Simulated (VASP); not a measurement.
# BiAsS (P6_3/mmc) in VASP: relaxation of cell and atoms with PBE

Aim: the relaxation of cell and atoms of BiAsS with PBE.

All numbers are computed with VASP 6.6.1; they aren't measurements. Logs are shortened: lines on timing, memory, paths and dates and some standing lists are left out, and cuts for length are marked.

### 1 The cell of the first run

Symmetry: P6_3/mmc, No. 194, hexagonal system. Conventional cell: a = 4.632 Å, b = 4.632 Å, c = 7.488 Å, α = 90.00°, β = 90.00°, γ = 120.00°. Bi (site symmetry -3m) has 6 As at 3.26 Å and 6 S at 3.26 Å and 2 Bi at 3.74 Å within 4.3 Å. Within 3.5 Å of As (site symmetry -6m2) lie 3 S at 2.67 Å and 6 Bi at 3.26 Å. S (site symmetry -6m2) has 3 As at 2.67 Å and 6 Bi at 3.26 Å within 3.5 Å.

The cell was generated, and may not be a known phase.

### 2 Relaxation of cell and atoms, PBE

Input file INCAR:

```
PREC = Accurate
ENCUT = 600
EDIFF = 1E-7
ISMEAR = 0
SIGMA = 0.1
LREAL = False
LASPH = True
NELM = 60
ALGO = Normal
ISIF = 3
LWAVE = False
LCHARG = False
GGA = PE
IBRION = 2
NSW = 100
EDIFFG = -0.01
```

Input file KPOINTS:

```
regular mesh
0
Gamma
  12 12 6
```

Input file POSCAR:

```
BiAsS
1.0
    4.6319876998      0.0000000000      0.0000000000
   -2.3159938499      4.0114190180      0.0000000000
    0.0000000000      0.0000000000      7.4881529533
Bi As S
2 2 2
Direct
    0.0000000000      0.0000000000      0.5000000000
    0.0000000000      0.0000000000      0.0000000000
    0.3333333333      0.6666666667      0.2500000000
    0.6666666667      0.3333333333      0.7500000000
    0.6666666667      0.3333333333      0.2500000000
    0.3333333333      0.6666666667      0.7500000000
```

Potentials or basis: VASP PAW PBE potentials, release 64 (Bi_d, As, S).

On the command line:

```console
cat potpaw_PBE.64/Bi_d/POTCAR potpaw_PBE.64/As/POTCAR potpaw_PBE.64/S/POTCAR > POTCAR
mpirun -np 1 vasp_std > vasp.out
```

OUTCAR:

```text
PREC = Accurate
   ENCUT = 600
   EDIFF = 1E-7
   ISMEAR = 0
   LREAL = False
   LASPH = True
   NELM = 60
   ISIF = 3
   GGA = PE
   IBRION = 2
   NSW = 100
   EDIFFG = -0.01

 ion  position               nearest neighbor table
   1  0.000  0.000  0.500-   3 3.26   4 3.26   5 3.26   6 3.26   3 3.26   6 3.26   4 3.26   5 3.26
                             4 3.26   5 3.26   3 3.26   6 3.26   2 3.74   2 3.74
   2  0.000  0.000  0.000-   3 3.26   4 3.26   5 3.26   6 3.26   3 3.26   6 3.26   4 3.26   5 3.26
                             4 3.26   5 3.26   3 3.26   6 3.26   1 3.74   1 3.74
   3  0.333  0.667  0.250-   5 2.67   5 2.67   5 2.67   1 3.26   2 3.26   2 3.26   1 3.26   2 3.26
                             1 3.26
   4  0.667  0.333  0.750-   6 2.67   6 2.67   6 2.67   1 3.26   2 3.26   1 3.26   2 3.26   1 3.26
                             2 3.26
   5  0.667  0.333  0.250-   3 2.67   3 2.67   3 2.67   1 3.26   2 3.26   1 3.26   2 3.26   1 3.26
                             2 3.26
   6  0.333  0.667  0.750-   4 2.67   4 2.67   4 2.67   1 3.26   2 3.26   2 3.26   1 3.26   2 3.26
                             1 3.26

  LATTYP: Found a hexagonal cell.
 ALAT       =     4.6319876998
 C/A-ratio  =     1.6166176248

  Lattice vectors:

 A1 = (   4.6319876998,   0.0000000000,   0.0000000000)
 A2 = (  -2.3159938499,   4.0114190180,   0.0000000000)
 A3 = (   0.0000000000,   0.0000000000,   7.4881529533)

Analysis of symmetry for initial positions (statically):
=====================================================================
 Subroutine PRICEL returns:
 Original cell was already a primitive cell.

 Routine SETGRP: Setting up the symmetry group for a
 hexagonal supercell.

 Subroutine GETGRP returns: Found 24 space group operations
 (whereof 12 operations were pure point group operations)
 out of a pool of 24 trial point group operations.

The static configuration has the point symmetry D_3d.
 The point group associated with its full space group is D_6h.

Analysis of symmetry for dynamics (positions and initial velocities):
=====================================================================
 Subroutine PRICEL returns:
 Original cell was already a primitive cell.

 Routine SETGRP: Setting up the symmetry group for a
 hexagonal supercell.

 Subroutine GETGRP returns: Found 24 space group operations
 (whereof 12 operations were pure point group operations)
 out of a pool of 24 trial point group operations.

The dynamic configuration has the point symmetry D_3d.
 The point group associated with its full space group is D_6h.

 Subroutine INISYM returns: Found 24 space group operations
 (whereof 12 operations are pure point group operations),
 and found     1 'primitive' translations

----------------------------------------------------------------------------------------

                                     Primitive cell

  volume of cell :     139.1362

  direct lattice vectors                    reciprocal lattice vectors
     4.631987700  0.000000000  0.000000000     0.215890038  0.124644171  0.000000000
    -2.315993850  4.011419018  0.000000000     0.000000000  0.249288343  0.000000000
     0.000000000  0.000000000  7.488152953     0.000000000  0.000000000  0.133544281

  length of vectors
     4.631987700  4.631987700  7.488152953     0.249288343  0.249288343  0.133544281

  position of ions in fractional coordinates (direct lattice)
     0.000000000  0.000000000  0.500000000
     0.000000000  0.000000000  0.000000000
     0.333333333  0.666666667  0.250000000
     0.666666667  0.333333333  0.750000000
     0.666666667  0.333333333  0.250000000
     0.333333333  0.666666667  0.750000000

  ion indices of the primitive-cell ions
   primitive index   ion index
                 1           1
                 2           2
                 3           3
                 4           4
                 5           5
                 6           6

----------------------------------------------------------------------------------------

 KPOINTS: regular mesh

Automatic generation of k-mesh.
 Grid dimensions read from file:
 generate k-points for:   12   12    6

 Generating k-lattice:

  Cartesian coordinates                     Fractional coordinates (reciprocal lattice)
     0.017990836  0.010387014  0.000000000     0.083333333  0.000000000  0.000000000
     0.000000000  0.020774029  0.000000000     0.000000000  0.083333333  0.000000000
     0.000000000  0.000000000  0.022257380     0.000000000  0.000000000  0.166666667

  Length of vectors
     0.020774029  0.020774029  0.022257380

  Shift w.r.t. Gamma in fractional coordinates (k-lattice)
     0.000000000  0.000000000  0.000000000

 Subroutine IBZKPT returns following result:
 ===========================================

 Found     76 irreducible k-points:

 Following reciprocal coordinates:
            Coordinates               Weight
  0.000000  0.000000  0.000000      1.000000
  0.083333  0.000000  0.000000      6.000000
  0.166667  0.000000  0.000000      6.000000
  0.250000 -0.000000  0.000000      6.000000
  0.333333  0.000000  0.000000      6.000000
  0.416667  0.000000  0.000000      6.000000
[... 16 lines left out ...]
  0.250000 -0.000000  0.166667     12.000000
  0.333333  0.000000  0.166667     12.000000
 [... further k-points ...]
   k-points           NKPTS =     76   k-points in BZ     NKDIM =     76   number of bands    NBANDS=     31
   number of dos      NEDOS =    301   number of ions     NIONS =      6
   total plane-waves  NPLWV =  96000
   dimension x,y,z NGX =    40 NGY =   40 NGZ =   60
   dimension x,y,z NGXF=    80 NGYF=   80 NGZF=  120
   ions per type =               2   2   2
   NGX,Y,Z   is equivalent  to a cutoff of  14.36, 14.36, 13.32 a.u.
   NGXF,Y,Z  is equivalent  to a cutoff of  28.71, 28.71, 26.64 a.u.
 SYSTEM =  unknown system
   PREC   = accura    normal or accurate (medium, high low for compatibility)
   ISTART =      0    job   : 0-new  1-cont  2-samecut
   ICHARG =      2    charge: 1-file 2-atom 10-const
   ISPIN  =      1    spin polarized calculation?
   LNONCOLLINEAR =      F non collinear calculations
   LSORBIT =      F    spin-orbit coupling
   LASPH  =      T    aspherical Exc in radial PAW
   ENCUT  =  600.0 eV  44.10 Ry    6.64 a.u.   9.25  9.25 14.96*2*pi/ulx,y,z
   NELM   =     60;   NELMIN=  2; NELMDL= -5     # of ELM steps
   EDIFF  = 0.1E-06   stopping-criterion for ELM
   LREAL  =      F    real-space projection
   EDIFFG = -.1E-01   stopping-criterion for IOM
   NSW    =    100    number of steps for IOM
   IBRION =      2    ionic relax: 0-MD 1-quasi-New 2-CG
   NFREE  =      1    steps in history (QN), initial steepest desc. (CG)
   ISIF   =      3    stress and relaxation
   ISYM   =      2    0-nonsym 1-usesym 2-fastsym
   POTIM  = 0.5000    time-step for ionic-motion
   TEBEG  =    0.0;   TEEND  =   0.0 temperature during run
   PSTRESS=    0.0 pullay stress
   NELECT =      52.0000    total number of electrons
   NUPDOWN=      -1.0000    fix difference up-down
   EMIN   =  10.00;   EMAX   =-10.00  energy-range for DOS
   EFERMI =   0.00;   METHOD = LEGACY
   ISMEAR =     0;   SIGMA  =   0.10  broadening in eV -4-tet -1-fermi 0-gaus
   EFERMI_NEDOS =   21; number of points for ismear=-14 and -15
   IALGO  =     38    algorithm
   IMIX   =      4    mixing-type and parameters
     AMIX     =   0.40;   BMIX     =  1.00
     AMIX_MAG =   1.60;   BMIX_MAG =  1.00
  volume/ion in A,a.u.               =      23.19       156.49
  Fermi-wavevector in a.u.,A,eV,Ry     =   1.179223  2.228408 18.919808  1.390567
  Thomas-Fermi vector in A             =   2.315538
   LORBIT       =      0    0 simple, 1 ext, 2 COOP (PROOUT), +10 PAW based schemes
   GGA     = PE    functional components
   LHFCALC =     F    Hartree Fock is set to
   AEXX    =    0.0000 exact exchange contribution
   IVDW    =     0    specifies the selected vdW correction
   LEPSILON=     F    determine dielectric tensor
   LRPA    =     F    only Hartree local field effects (RPA)
 conjugate gradient relaxation of ions
 non-spin polarized calculation
 Gauss-broadening in eV      SIGMA  =   0.10
  energy-cutoff  :      600.00
  volume of cell :      139.14
 maximum number of plane-waves:      4673
 NGX is ok and might be reduce to    40

--------------------------------------- Ionic step        1  -------------------------------------------

 number of electron      51.9999997 magnetization

 Free energy of the ion-electron system (eV)
  ---------------------------------------------------
  ext. energy  EPLUGINS =         0.00000000
  ---------------------------------------------------
  free energy    TOTEN  =       -23.11902351 eV

  energy without entropy =      -23.09321279  energy(sigma->0) =      -23.10611815

------------------------ aborting loop because EDIFF is reached ----------------------------------------

  FORCE on cell =-STRESS in cart. coord.  units (eV):
  Direction    XX          YY          ZZ          XY          YZ          ZX
  --------------------------------------------------------------------------------------
  -------------------------------------------------------------------------------------
  Total       -0.4924329     -0.4924329     -0.9371674      0.0000000      0.0000000      0.0000000
  in kB       -5.6704499     -5.6704499    -10.7916448      0.0000000      0.0000000      0.0000000
  external PRESSURE =      -7.3775149 kB  Pullay stress =       0.0000000 kB
[... 145 lines left out ...]
  energy  without entropy=      -23.0988098704  energy(sigma->0) =      -23.11202873

--------------------------------------- Ionic step        5  -------------------------------------------

 number of electron      51.9999992 magnetization

 Free energy of the ion-electron system (eV)
  ---------------------------------------------------
  ext. energy  EPLUGINS =         0.00000000
  ---------------------------------------------------
  free energy    TOTEN  =       -23.12581589 eV

  energy without entropy =      -23.09916557  energy(sigma->0) =      -23.11249073

 E-fermi :   6.9346     XC(G=0): -10.4076

 val. band max:        6.9246621539   @ k =   0.1667   0.0000   0.0000
 cond. band min:       6.9369588011   @ k =   0.1667   0.1667   0.1667
 fundamental gap:      0.0122966471
 Fermi energy:         6.9345793484

 k-point     1 :       0.0000    0.0000    0.0000
  band No.  band energies     occupation
      1     -16.3248      2.00000
      2     -16.3094      2.00000
      3     -16.3094      2.00000
      4     -16.3043      2.00000
      5     -16.3043      2.00000
      6     -16.2993      2.00000
[... 805 lines left out ...]
     30       8.5503      0.00000
     31       9.8236      0.00000

 [... further k-points ...]

------------------------ aborting loop because EDIFF is reached ----------------------------------------

  FORCE on cell =-STRESS in cart. coord.  units (eV):
  Direction    XX          YY          ZZ          XY          YZ          ZX
  --------------------------------------------------------------------------------------
  -------------------------------------------------------------------------------------
  Total       -0.0185130     -0.0185130      0.0172226     -0.0000000      0.0000000      0.0000000
  in kB       -0.2163726     -0.2163726      0.2012908     -0.0000000      0.0000000      0.0000000
  external PRESSURE =      -0.0771515 kB  Pullay stress =       0.0000000 kB
[... 21 lines left out ...]
  FREE ENERGIE OF THE ION-ELECTRON SYSTEM (eV)
  ---------------------------------------------------
  free  energy   TOTEN  =       -23.1258158895 eV

  energy  without entropy=      -23.0991655693  energy(sigma->0) =      -23.11249073

 reached required accuracy - stopping structural energy minimisation
```

Run time: 9.2 min. Hardware: 1 thread of Intel Xeon 6975P-C (Granite Rapids), shared host; peak memory 0.57 GiB.

What came out:

* Free energy: -23.1258 eV
* Relaxed volume: 22.85 Å³/atom
* Relaxed cell: a = 4.633 Å, b = 4.633 Å, c = 7.376 Å, α = 90.00°, β = 90.00°, γ = 120.00°
* Space group after relaxing (to 0.1 Å): P6_3/mmc (No. 194)
* Energy gained by relaxing: 1.1 meV/atom
* Ionic steps: 5
* Pressure after relaxing: 0.0 GPa
* Band gap on the k mesh: zero (bands 26 and 27 overlap by 1.43 eV)

Step by step:
```tsv
step	energy change (eV)	largest force (eV/Å)	pressure (GPa)	volume (Å³)
1	0.0000	0.0000	-0.74	139.14
2	-0.0049	0.0000	0.19	137.00
3	-0.0050	0.0000	0.09	137.21
4	-0.0062	0.0000	0.05	137.16
5	-0.0068	0.0000	-0.01	137.08
```

Final structure:
```
Bi As S
1.0
     4.63258    0.00000    0.00000
    -2.31629    4.01193    0.00000
     0.00000    0.00000    7.37581
Bi As S
2 2 2
Cartesian
  0.0000 0.0000 3.6879
  0.0000 0.0000 0.0000
  0.0000 2.6746 1.8440
  2.3163 1.3373 5.5319
  2.3163 1.3373 1.8440
  0.0000 2.6746 5.5319
```

Caveat: spin-orbit coupling is left out, which moves the levels of the heavy elements.
